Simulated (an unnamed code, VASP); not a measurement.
CoO in VASP and in the unnamed code

The input INCAR:

```
SYSTEM = CoO
PREC = Accurate
ENCUT = 520
EDIFF = 1E-7
ISMEAR = -1
SIGMA = 0.05
LREAL = .FALSE.
LASPH = .TRUE.
NELM = 150
ALGO = Fast
ISIF = 2
LWAVE = .FALSE.
LCHARG = .FALSE.
ISPIN = 2
MAGMOM = 3.5 3.5 0 0
LORBIT = 11
LMAXMIX = 4
GGA = PS
NBANDS = 27
```

Contents of KPOINTS:

```
Automatic mesh
0
G
  10 10 5
  0 0 0
```

The input POSCAR:

```
CoO
1.0
    3.1976457435      0.0000000000      0.0000000000
   -1.5988228718      2.7692424462      0.0000000000
    0.0000000000      0.0000000000      5.2287097100
Co O
2 2
Direct
    0.3333333333      0.6666666667      0.5033624100
    0.0000000000      0.0000000000      0.0034741400
    0.3333333333      0.6666666667      0.8715556000
    0.0000000000      0.0000000000      0.3716088500
```

The input input.yaml:

```yaml
crystal:
  lattice:
    - [3.1976457435, 0.0, 0.0]
    - [-1.5988228718, 2.7692424462, 0.0]
    - [0.0, 0.0, 5.22870971]
  atoms:
    - { symbol: Co, position: [0.3333333333, 0.6666666667, 0.50336241], spin: 3.5 }
    - { symbol: Co, position: [0.0, 0.0, 0.00347414], spin: 3.5 }
    - { symbol: O, position: [0.3333333333, 0.6666666667, 0.8715556] }
    - { symbol: O, position: [0.0, 0.0, 0.37160885] }
hamiltonian:
  xc: pbesol
  pseudopotentials: { kind: paw }
magnetization:
  spin_polarized: true
kpoints:
  mp_grid: { grid: [10, 10, 5] }
scf:
  occupations: { method: fermi_dirac, width: 0.05 }
output:
  forces: true
  stress: true
  eigenvalues: true
```

Alike in both runs: task single point; functional PBEsol; k mesh 10 × 10 × 5; occupations fermi-dirac, width 0.05 eV; collinear spin.

```csv
,VASP,unnamed code
version,VASP 6.6.1,unnamed code
potentials or method,"VASP PAW PBE potentials, release 64 (Co, O)",unnamed-code PAW
plane-wave cutoff (eV),520,420
valence electrons in the cell,30,46
```

VASP gave:

```
gap on the k mesh at the Fermi level (eV)                     : none
pressure (GPa)                                                : -7.5
traceless stress, the component that is largest in VASP (GPa) : 2.35
rms of the force components (eV/Å)                            : 0.151
net moment per atom (μB)                                      : 1.45
size of the moment on the site where the two differ most (μB) : 2.47
```

Problem. Which values does the unnamed code return?

Solution. gap on the k mesh at the Fermi level (eV): none; pressure (GPa): -9.9; traceless stress, the component that is largest in VASP (GPa): 1.31; rms of the force components (eV/Å): 0.057; net moment per atom (μB): 0.00; size of the moment on the site where the two differ most (μB): 2.09.

The net moments are unlike, so the other rows may belong to different states. VASP's potentials were made for PBE, not for PBEsol. Site moments also hang on the region over which each program counts them. Atom by atom the forces differ by 0.208 eV/Å (rms over components). A gap of «none» marks a metal or a gap that the smearing closes. VASP's potentials hold 30 valence electrons a cell and the unnamed code's 46, so a difference there can come from the potentials and not from the codes.

How long it took:

|  | VASP | unnamed code |
| --- | --- | --- |
| wall time | not given | 74 s |
| run on | 1 core | 2 threads |
| processor | virtual AMD Turin | Intel Xeon at 2.5 GHz (Skylake/Cascade Lake) |
| launch command | `mpirun -np 1 vasp_std > vasp.out` | `dft run input.yaml --threads 2 --pin off --max-ram 5632MiB --backend cpu --events-out ev --progress --plain --runs-dir out` |

Each run was timed once on a shared host, so it is rough. A time includes anything else that the run computed. The unnamed code was a development build. These times show the scale of the cost.
